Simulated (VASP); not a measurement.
Write the native input for VASP 6.6.1 that does the following.

```
Task                   : relaxation of cell and atoms
Functional             : PBE
Potentials or basis    : VASP PAW PBE potentials, release 64 (Ta_pv, Al, Mo_sv)
Cutoff                 : 600 eV
k mesh                 : 8 × 8 × 8
Occupations            : gaussian, width 0.1 eV
Spin                   : no spin polarisation
Dipole correction      : no
Further INCAR settings : ALGO = Fast; EDIFF = 1e-06; IBRION = 2; EDIFFG = -0.01; NSW = 100; ISIF = 3
```

The structure of TaAlMo3 lies in POSCAR:

```
TaAlMo3
1.0
    4.5104731574      0.0000000000      0.0000000000
    0.0000000000      4.5104731574      0.0000000000
    0.0000000000      0.0000000000      4.5104731574
Ta Al Mo
1 1 3
Direct
    0.0000000000      0.0000000000      0.0000000000
    0.5000000000      0.5000000000      0.5000000000
    0.0000000000      0.5000000000      0.5000000000
    0.5000000000      0.0000000000      0.5000000000
    0.5000000000      0.5000000000      0.0000000000
```

The cell was generated, and may not be a known phase.

The input as run:

INCAR

```
PREC     = Accurate       # precision mode
ENCUT    = 600            # plane-wave cutoff, eV
EDIFF    = 1E-6           # SCF threshold, eV
ISMEAR   = 0              # smearing method
SIGMA    = 0.1            # smearing width, eV
LREAL    = F              # projectors in reciprocal space
LASPH    = T              # aspherical terms in the spheres
NELM     = 100            # most SCF steps
ALGO     = Fast           # electronic algorithm
ISIF     = 3              # what is computed and relaxed
LWAVE    = F              # write WAVECAR
LCHARG   = F              # write CHGCAR
GGA      = PE             # functional
IBRION   = 2              # ionic algorithm
NSW      = 100            # ionic steps
EDIFFG   = -0.01          # ionic threshold
```

KPOINTS

```
Automatic mesh
0
Gamma
  8 8 8
```

Potentials or basis: VASP PAW PBE potentials, release 64 (Ta_pv, Al, Mo_sv).

Command:

```sh
$ cat potpaw_PBE.64/Ta_pv/POTCAR potpaw_PBE.64/Al/POTCAR potpaw_PBE.64/Mo_sv/POTCAR > POTCAR
$ mpirun -np 1 vasp_std > vasp.out
```

Results of the run:

```
Relaxed volume                        : 18.37 Å³/atom
Relaxed cell                          : a = 4.512 Å, b = 4.512 Å, c = 4.512 Å, α = 90.00°, β = 90.00°, γ = 90.00°
Space group after relaxing (to 0.1 Å) : Pm-3m (No. 221)
Energy gained by relaxing             : 0.0 meV/atom
Ionic steps                           : 3
Pressure after relaxing               : 0.0 GPa
Band gap on the k mesh                : zero (bands 28 and 29 overlap by 1.28 eV)
```

Caveat: spin-orbit coupling is left out, which moves the levels of the heavy elements.

It took 3.3 min on 1 thread of Intel(R) Xeon(R) Platinum 8488C (Sapphire Rapids), on a shared host, peak memory 0.3 GiB.
